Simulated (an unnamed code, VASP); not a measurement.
# Two plane-wave programs on VSi15

INCAR

```
ALGO = Normal
EDIFF = 1E-6
ENCUT = 520
GGA = PS
ISIF = 2
ISMEAR = 0
ISPIN = 2
LASPH = T
LCHARG = F
LDAU = T
LDAUJ = 0 0
LDAUL = 2 -1
LDAUPRINT = 1
LDAUTYPE = 2
LDAUU = 5 0
LMAXMIX = 4
LORBIT = 11
LREAL = Auto
LWAVE = F
MAGMOM = 2.16 0 0 0 0 0 0 0 -0.08 -0.08 -0.08 0 -0.08 0 0 0
NBANDS = 54
NELM = 150
PREC = Accurate
SIGMA = 0.05
```

The input KPOINTS:

```
k-points
0
Gamma
  3 3 3
```

The input POSCAR:

```
VSi15
1.0
    0.0000000000      5.4370000000      5.4370000000
    5.4370000000      0.0000000000      5.4370000000
    5.4370000000      5.4370000000      0.0000000000
V Si
1 15
Direct
    0.0000000000      1.0000000000      0.0000000000
    0.9989704830      0.9989704830      0.5010295170
    0.9989704830      0.5010295170      0.9989704830
    0.9989704830      0.5010295170      0.5010295170
    0.5010295170      0.9989704830      0.9989704830
    0.5010295170      0.9989704830      0.5010295170
    0.5010295170      0.5010295170      0.9989704830
    0.5000000000      0.5000000000      0.5000000000
    0.1302364601      0.1302364601      0.1302364601
    0.1302364601      0.1302364601      0.6092906198
    0.1302364601      0.6092906198      0.1302364601
    0.1259483344      0.6246838885      0.6246838885
    0.6092906198      0.1302364601      0.1302364601
    0.6246838885      0.1259483344      0.6246838885
    0.6246838885      0.6246838885      0.1259483344
    0.6246838885      0.6246838885      0.6246838885
```

Input for the unnamed code:

```yaml
crystal:
  lattice:
    - [0.0, 5.437, 5.437]
    - [5.437, 0.0, 5.437]
    - [5.437, 5.437, 0.0]
  atoms:
    - { symbol: V, position: [0.0, 1.0, 0.0], spin: 1.0 }
    - { symbol: Si, position: [0.998970483, 0.998970483, 0.501029517] }
    - { symbol: Si, position: [0.998970483, 0.501029517, 0.998970483] }
    - { symbol: Si, position: [0.998970483, 0.501029517, 0.501029517] }
    - { symbol: Si, position: [0.501029517, 0.998970483, 0.998970483] }
    - { symbol: Si, position: [0.501029517, 0.998970483, 0.501029517] }
    - { symbol: Si, position: [0.501029517, 0.501029517, 0.998970483] }
    - { symbol: Si, position: [0.5, 0.5, 0.5] }
    - { symbol: Si, position: [0.1302364601, 0.1302364601, 0.1302364601] }
    - { symbol: Si, position: [0.1302364601, 0.1302364601, 0.6092906198] }
    - { symbol: Si, position: [0.1302364601, 0.6092906198, 0.1302364601] }
    - { symbol: Si, position: [0.1259483344, 0.6246838885, 0.6246838885] }
    - { symbol: Si, position: [0.6092906198, 0.1302364601, 0.1302364601] }
    - { symbol: Si, position: [0.6246838885, 0.1259483344, 0.6246838885] }
    - { symbol: Si, position: [0.6246838885, 0.6246838885, 0.1259483344] }
    - { symbol: Si, position: [0.6246838885, 0.6246838885, 0.6246838885] }
basis:
  ecutwfc: 420
  ecutrho_ratio: 4
kpoints:
  mp_grid: { grid: [3, 3, 3] }
hamiltonian:
  xc: pbesol
  hubbard:
    sites:
      - { site: 0, l: d, u_eff: 5.0, starting_ns: [{ spin: up, occupation_matrix: s0up }, { spin: down, occupation_matrix: s0down }] }
    occupation_matrices:
      s0up:
        matrix:
          - [0.02, 0.0, 0.0, 0.0, 0.0]
          - [0.0, 0.02, 0.0, 0.0, 0.0]
          - [0.0, 0.0, 0.97, 0.0, 0.0]
          - [0.0, 0.0, 0.0, 0.02, 0.0]
          - [0.0, 0.0, 0.0, 0.0, 0.02]
      s0down:
        matrix:
          - [0.02, 0.0, 0.0, 0.0, 0.0]
          - [0.0, 0.02, 0.0, 0.0, 0.0]
          - [0.0, 0.0, 0.02, 0.0, 0.0]
          - [0.0, 0.0, 0.0, 0.02, 0.0]
          - [0.0, 0.0, 0.0, 0.0, 0.02]
    ns_hold: until_converged
scf:
  occupations: { method: gaussian, width: 0.05 }
  lower_state_search: "off"
  max_iter: 150
output:
  forces: true
  stress: true
  eigenvalues: true
  populations: true
  hubbard: { sites: [{ site: 0, l: d }] }
  write_density: true
  write_potential: true
  elf: true
  volumetric_format: npy
magnetization:
  spin_polarized: true
```

Alike in both runs: task single point; functional PBEsol; k mesh 3 × 3 × 3; occupations gaussian, width 0.05 eV; collinear spin; Hubbard terms V d U = 5.0 eV.

```csv
,VASP,unnamed code
version,VASP 6.6.1,unnamed code
potentials or method,"VASP PAW PBE potentials, release 64 (V_sv, Si)","scalar-relativistic, plane waves, PAW"
plane-wave cutoff (eV),520,420
valence electrons in the cell,73,73
```

```tsv
	VASP	unnamed code	unnamed code less VASP
gap on the k mesh at the Fermi level (eV)	none	none	-
pressure (GPa)	1.1	2.8	+1.68
rms of the force components (eV/Å)	0.172	0.140	-0.0326
net moment per atom (μB)	0.04	0.11	+0.073
size of the moment on the site where the two differ most (μB)	0.16	1.96	+1.809
```

VASP's potentials were made for PBE, not for PBEsol. Site moments also hang on the region over which each program counts them. The programs project onto different local orbitals, so the same U acts differently, and such runs can settle in different states. Atom by atom the forces differ by 0.310 eV/Å (rms over components). A gap of «none» marks a metal or a gap that the smearing closes. The unnamed code's warnings: filled band counts differ across k points, specified occupation not kept, symmetry narrowed by occupation matrices.

Run times:

|  | unnamed code | VASP |
| --- | --- | --- |
| wall time | 29 s | not given |
| run on | 4 threads | 1 core |
| processor | Intel Xeon Platinum 8175M (Skylake/Cascade Lake) | Intel Xeon 6975P-C (Granite Rapids) |
| launch command | `dft run input.yaml --threads 4 --pin off --max-ram 8192MiB --backend cpu --events-out ev --progress --plain --runs-dir out` | `mpirun -np 1 vasp_std > vasp.out` |

Each time is that of a single run on a shared host, so it is rough. A run may also have computed things that aren't shown. The unnamed code was a development build. These times show the scale of the cost.
